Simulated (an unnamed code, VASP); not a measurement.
## Two plane-wave programs on Al2O3

INCAR

```
SYSTEM = Al2O3
ALGO = Normal
EDIFF = 1E-8
ENCUT = 520
GGA = PE
GGA_COMPAT = .False.
ISIF = 2
ISMEAR = -1
LASPH = .True.
LCHARG = .False.
LEFG = .True.
LREAL = .False.
LWAVE = .False.
NBANDS = 35
NELM = 120
PREC = Accurate
SIGMA = 0.05
```

Contents of KPOINTS:

```
k-points
0
Gamma
  6 6 6
  0 0 0
```

Contents of POSCAR:

```
Al2O3
1.0
    2.4025136104      1.3870918797      4.3720844159
   -2.4025136104      1.3870918797      4.3720844159
    0.0000000000     -2.7741837594      4.3720844159
Al O
4 6
Direct
    0.6479040000      0.6479040000      0.6479040000
    0.8520960000      0.8520960000      0.8520960000
    0.1479040000      0.1479040000      0.1479040000
    0.3520960000      0.3520960000      0.3520960000
    0.4438545000      0.0561455000      0.7500000000
    0.9438545000      0.2500000000      0.5561455000
    0.0561455000      0.7500000000      0.4438545000
    0.7500000000      0.4438545000      0.0561455000
    0.2500000000      0.5561455000      0.9438545000
    0.5561455000      0.9438545000      0.2500000000
```

Input for the unnamed code:

```yaml
crystal:
  lattice:
    - [2.4025136104, 1.3870918797, 4.3720844159]
    - [-2.4025136104, 1.3870918797, 4.3720844159]
    - [0.0, -2.7741837594, 4.3720844159]
  atoms:
    - { symbol: Al, position: [0.647904, 0.647904, 0.647904] }
    - { symbol: Al, position: [0.852096, 0.852096, 0.852096] }
    - { symbol: Al, position: [0.147904, 0.147904, 0.147904] }
    - { symbol: Al, position: [0.352096, 0.352096, 0.352096] }
    - { symbol: O, position: [0.4438545, 0.0561455, 0.75] }
    - { symbol: O, position: [0.9438545, 0.25, 0.5561455] }
    - { symbol: O, position: [0.0561455, 0.75, 0.4438545] }
    - { symbol: O, position: [0.75, 0.4438545, 0.0561455] }
    - { symbol: O, position: [0.25, 0.5561455, 0.9438545] }
    - { symbol: O, position: [0.5561455, 0.9438545, 0.25] }
kpoints:
  mp_grid: { grid: [6, 6, 6] }
scf:
  occupations: { method: fermi_dirac, width: 0.05 }
hamiltonian:
  xc: pbe
  pseudopotentials: { kind: paw }
output:
  forces: true
  stress: true
  populations: true
  efg:
    quadrupole_moments_barn: { Al: 0.1466, O: -0.02558 }
    contact_densities: true
```

Alike in both runs: task electric field gradients; functional PBE; k mesh 6 × 6 × 6; occupations fermi-dirac, width 0.05 eV; no spin polarisation.

```csv
,VASP,unnamed code
version,VASP 6.6.1,unnamed code
potentials or method,"VASP PAW PBE potentials, release 64 (Al, O)","plane-wave PAW, scalar-relativistic"
plane-wave cutoff (eV),520,420
valence electrons in the cell,48,48
```

|  | VASP | unnamed code | unnamed code less VASP |
| --- | --- | --- | --- |
| gap on the k mesh at the Fermi level (eV) | 5.88 | 5.88 | +0.003 |
| pressure (GPa) | 0.3 | 0.5 | +0.17 |
| traceless stress, the component that is largest in VASP (GPa) | -0.07 | -0.05 | +0.024 |
| rms of the force components (eV/Å) | 0.005 | 0.005 | -0.0009 |
| size of Vzz on the site where it differs most (V/Å²) | 39.0 | 40.0 | +1.00 |

Atom by atom the forces differ by 0.001 eV/Å (rms over components).

Run times:

|  | unnamed code | VASP |
| --- | --- | --- |
| wall time | 7.9 s | not given |
| run on | 1 thread | 1 core |
| processor | Arm Neoverse V1 | virtual AMD Turin |
| launch command | `dft run input.yaml --threads 1 --pin off --max-ram 2560MiB --backend cpu --events-out ev --progress --plain --runs-dir out` | `mpirun -np 1 vasp_std > vasp.out` |

Each time is that of a single run on a shared host, so it is rough. A run may also have computed things that aren't shown. The unnamed code was a development build. These times show the scale of the cost.
